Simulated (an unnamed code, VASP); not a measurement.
## ZrO2: VASP beside the unnamed code

File INCAR:

```
SYSTEM = ZrO2
ALGO     = Normal         ! electronic algorithm
EDIFF    = 1E-8           ! SCF threshold, eV
ENCUT    = 520            ! plane-wave cutoff, eV
GGA      = PS             ! functional
GGA_COMPAT= .FALSE.      
ISIF     = 2              ! what is computed and relaxed
ISMEAR   = -1             ! smearing method
LASPH    = .TRUE.         ! aspherical terms in the spheres
LCHARG   = .FALSE.        ! write CHGCAR
LEFG     = .TRUE.       
LREAL    = .FALSE.        ! projectors in reciprocal space
LWAVE    = .FALSE.        ! write WAVECAR
NBANDS   = 33             ! bands
NELM     = 120            ! most SCF steps
PREC     = Accurate       ! precision mode
SIGMA    = 0.01           ! smearing width, eV
```

The input KPOINTS:

```
k-points
0
G
  6 6 4
  0 0 0
```

The input POSCAR:

```
ZrO2
1.0
    3.5961000000      0.0000000000      0.0000000000
    0.0000000000      3.5961000000      0.0000000000
    0.0000000000      0.0000000000      5.3323100000
Zr O
2 4
Direct
    0.0000000000      0.0000000000      0.0000000000
    0.5000000000      0.5000000000      0.5000000000
    0.0000000000      0.5000000000      0.2030000000
    0.0000000000      0.5000000000      0.7030000000
    0.5000000000      0.0000000000      0.2970000000
    0.5000000000      0.0000000000      0.7970000000
```

Input for the unnamed code:

```yaml
crystal:
  lattice:
    - [3.5961, 0.0, 0.0]
    - [0.0, 3.5961, 0.0]
    - [0.0, 0.0, 5.33231]
  atoms:
    - { symbol: Zr, position: [0.0, 0.0, 0.0] }
    - { symbol: Zr, position: [0.5, 0.5, 0.5] }
    - { symbol: O, position: [0.0, 0.5, 0.203] }
    - { symbol: O, position: [0.0, 0.5, 0.703] }
    - { symbol: O, position: [0.5, 0.0, 0.297] }
    - { symbol: O, position: [0.5, 0.0, 0.797] }
kpoints:
  mp_grid: { grid: [6, 6, 4] }
scf:
  occupations: { method: fermi_dirac, width: 0.01 }
hamiltonian:
  xc: pbesol
  pseudopotentials: { kind: all_electron, datasets: crystal }
output:
  forces: true
  stress: true
  eigenvalues: true
  efg: { contact_densities: true }
```

Change from the starting cell: zz strain of +3 %, crystal datasets.

Alike in both runs: task electric field gradients; functional PBEsol; k mesh 6 × 6 × 4; occupations fermi-dirac, width 0.01 eV; no spin polarisation.

|  | VASP | unnamed code |
| --- | --- | --- |
| version | VASP 6.6.1 | unnamed code |
| potentials or method | VASP PAW PBE potentials, release 64 (Zr_sv, O), cutoff 520 eV | all-electron PAW with datasets made for the crystal, scalar-relativistic |

```tsv
	VASP	unnamed code	unnamed code less VASP
gap on the k mesh at the Fermi level (eV)	3.92	3.92	+0.004
pressure (GPa)	-7.7	-8.2	-0.44
traceless stress, the component that is largest in VASP (GPa)	-5.48	-5.40	+0.083
rms of the force components (eV/Å)	0.131	0.143	+0.0121
size of Vzz on the site where it differs most (V/Å²)	9.1	8.2	-0.90
```

VASP's potentials were made for PBE, not for PBEsol. Atom by atom the forces differ by 0.012 eV/Å (rms over components). The unnamed code ran all-electron here, and VASP with PAW potentials.

Cost of the runs:

|  | VASP | unnamed code |
| --- | --- | --- |
| wall time | not given | 4.8 s |
| run on | 1 core | 2 threads |
| processor | Intel Xeon 8259CL | Intel Xeon 6975P-C (Granite Rapids) |
| launch command | `mpirun -np 1 vasp_std > vasp.out` | `dft run input.yaml --threads 2 --pin off --max-ram 8192MiB --backend cpu --events-out ev --progress --plain --runs-dir out` |

Each time is that of a single run on a shared host, so it is rough. A time includes anything else that the run computed. The unnamed code was a development build. These times show the scale of the cost.
